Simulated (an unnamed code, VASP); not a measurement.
**One calculation of GaP, two programs**

The input INCAR:

```
SYSTEM = GaP
  ALGO = Normal
  EDIFF = 1E-7
  EDIFFG = -0.002
  ENCUT = 450
  GGA = PS
  GGA_COMPAT = .False.
  IBRION = 2
  ISIF = 2
  ISMEAR = 0
  LASPH = .True.
  LCHARG = .False.
  LREAL = .False.
  LWAVE = .False.
  NELM = 120
  NELMIN = 4
  NSW = 60
  PREC = Accurate
  SIGMA = 0.02
```

File KPOINTS:

```
k-points
0
Gamma
  8 8 8
  0 0 0
```

Contents of POSCAR:

```
GaP
1.0
    0.0138030048      2.7326140998      2.7072444347
    2.7326140998      0.0138030048      2.7072444347
    2.7464171046      2.7464171046      0.0000000000
Ga P
1 1
Direct
    0.0007477266      0.0007477266     -0.0007477266
    0.2492522734      0.2492522734      0.2507477266
```

Input for the unnamed code:

```yaml
crystal:
  lattice:
    - [0.0138030048, 2.7326140998, 2.7072444347]
    - [2.7326140998, 0.0138030048, 2.7072444347]
    - [2.7464171046, 2.7464171046, 0.0]
  atoms:
    - { symbol: Ga, position: [0.0007477266, 0.0007477266, -0.0007477266] }
    - { symbol: P, position: [0.2492522734, 0.2492522734, 0.2507477266] }
basis:
  ecutwfc: 420
kpoints:
  mp_grid: { grid: [8, 8, 8] }
hamiltonian:
  xc: pbesol
  pseudopotentials: { kind: paw }
scf:
  occupations: { method: gaussian, width: 0.02 }
output:
  forces: true
  stress: true
  eigenvalues: true
relax:
  adjacent_minimum: "off"
  f_tol: 0.002
  max_steps: 40
```

Change from the starting cell: strained cell.

Alike in both runs: task relaxation of the atoms; functional PBEsol; k mesh 8 × 8 × 8; occupations gaussian, width 0.02 eV; no spin polarisation.

```csv
,VASP,unnamed code
version,VASP 6.6.1,unnamed code
potentials or method,"VASP PAW PBE potentials, release 64 (Ga_d, P), cutoff 450 eV","scalar-relativistic, plane waves, PAW"
valence electrons in the cell,18,18
```

```csv
,VASP,unnamed code,unnamed code less VASP
"gap on the k mesh at the Fermi level, each at its own relaxed structure (eV)",1.41,1.40,-0.002
```

VASP's potentials were made for PBE, not for PBEsol. The unnamed code's warnings: stress scf threshold loose.

Run times:

- unnamed code: 4.8 s of wall time on 4 threads of an Intel Xeon Platinum 8259CL (Skylake/Cascade Lake), started by `dft run input.yaml --threads 4 --pin off --max-ram 10240MiB --backend cpu --events-out ev --progress --plain --runs-dir out`.

Each time is that of a single run on a host shared with other jobs, which can slow it. The unnamed code's time covers its whole relaxation, of 2 steps. The unnamed code was a development build.
